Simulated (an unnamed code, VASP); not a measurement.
## One calculation of W, two programs

File INCAR:

```
PREC     = Accurate       # precision mode
ENCUT    = 520            # plane-wave cutoff, eV
EDIFF    = 1E-7           # SCF threshold, eV
ISMEAR   = -1             # smearing method
SIGMA    = 0.3            # smearing width, eV
LREAL    = False          # projectors in reciprocal space
LASPH    = True           # aspherical terms in the spheres
NELM     = 100            # most SCF steps
ALGO     = Normal         # electronic algorithm
ISIF     = 2              # what is computed and relaxed
LWAVE    = False          # write WAVECAR
LCHARG   = False          # write CHGCAR
NBANDS   = 13             # bands
```

File KPOINTS:

```
Automatic mesh
0
Gamma
  14 14 14
```

File POSCAR:

```
W
1.0
   -1.5676867250      1.5676867250      1.5676867250
    1.5676867250     -1.5676867250      1.5676867250
    1.5676867250      1.5676867250     -1.5676867250
W
1
Direct
    0.0000000000      0.0000000000      0.0000000000
```

Input for the unnamed code:

```yaml
crystal:
  lattice:
    - [-1.567686725, 1.567686725, 1.567686725]
    - [1.567686725, -1.567686725, 1.567686725]
    - [1.567686725, 1.567686725, -1.567686725]
  atoms:
    - { symbol: W, position: [0.0, 0.0, 0.0] }
hamiltonian:
  xc: lda
  pseudopotentials:
    kind: paw
    paw:
      W: "pseudopotentials/W.paw"
basis:
  ecutwfc: 420
  fft_grid_basis: typed
kpoints:
  mp_grid: { grid: [14, 14, 14], shift: [0, 0, 0] }
magnetization:
  spin_polarized: false
scf:
  occupations: { method: fermi_dirac, width: 0.3 }
  lower_state_search: "off"
output:
  stress: true
```

Alike in both runs: task single point; functional LDA; k mesh 14 × 14 × 14; occupations fermi-dirac, width 0.3 eV; no spin polarisation.

|  | VASP | unnamed code |
| --- | --- | --- |
| version | VASP 6.6.1 | unnamed code |
| potentials or method | VASP PAW LDA potentials, release 64 (W_sv), cutoff 520 eV | plane waves (420 eV) with PAW, scalar-relativistic |
| valence electrons in the cell | 14 | 14 |

|  | VASP | unnamed code | unnamed code less VASP |
| --- | --- | --- | --- |
| pressure (GPa) | 2.4 | 0.5 | -1.97 |

LDA's correlation is that of Perdew and Zunger in VASP and of Perdew and Wang (1992) in the unnamed code.

Spin-orbit coupling is off throughout.

Cost of the runs:

|  | unnamed code | VASP |
| --- | --- | --- |
| wall time | 0.57 s | not given |
| run on | 2 threads | 1 core |
| processor | Arm Neoverse V2 | Intel Xeon 6975P-C (Granite Rapids) |
| launch command | `dft run input.yaml --threads 2 --pin off --max-ram 5120MiB --backend cpu --events-out ev --progress --plain --runs-dir out` | `mpirun -np 1 vasp_std > vasp.out` |

Each run was timed once on a host shared with other jobs, which can slow it. A time includes anything else that the run computed. The unnamed code was a development build.
